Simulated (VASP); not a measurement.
Os, 1 atom in the cell. Symmetry: Pm-3m, No. 221, cubic system. Conventional cell: a = 2.517 Å, b = 2.517 Å, c = 2.517 Å, α = 90.00°, β = 90.00°, γ = 90.00°. Os (site symmetry m-3m) has 6 Os at 2.52 Å within 3.3 Å. This isn't the form of Os at room conditions, which is hcp.

- Program: VASP 6.6.1
- Task: single point
- Functional: LDA
- Potentials or basis: VASP PAW LDA potentials, release 64 (Os)
- Cutoff: 600 eV
- k mesh: 17 × 17 × 17
- Occupations: fermi-dirac, width 0.1 eV
- Spin: no spin polarisation
- Dipole correction: no
- Further INCAR settings: ALGO = Normal; EDIFF = 1e-06; NBANDS = 10

Potentials or basis: VASP PAW LDA potentials, release 64 (Os).

Run with:

```console
$ cat potpaw_LDA.64/Os/POTCAR > POTCAR
$ mpirun -np 1 vasp_std > vasp.out
```

Hardware: 1 thread of Intel(R) Xeon(R) Processor (Emerald Rapids), with other jobs on the host.

Question: Estimate the wall time of this run.

Answer: It took 19 s on 1 thread of Intel(R) Xeon(R) Processor (Emerald Rapids) (shared host), peak memory 0.15 GiB. Counts: scf iterations 10, k points 165.
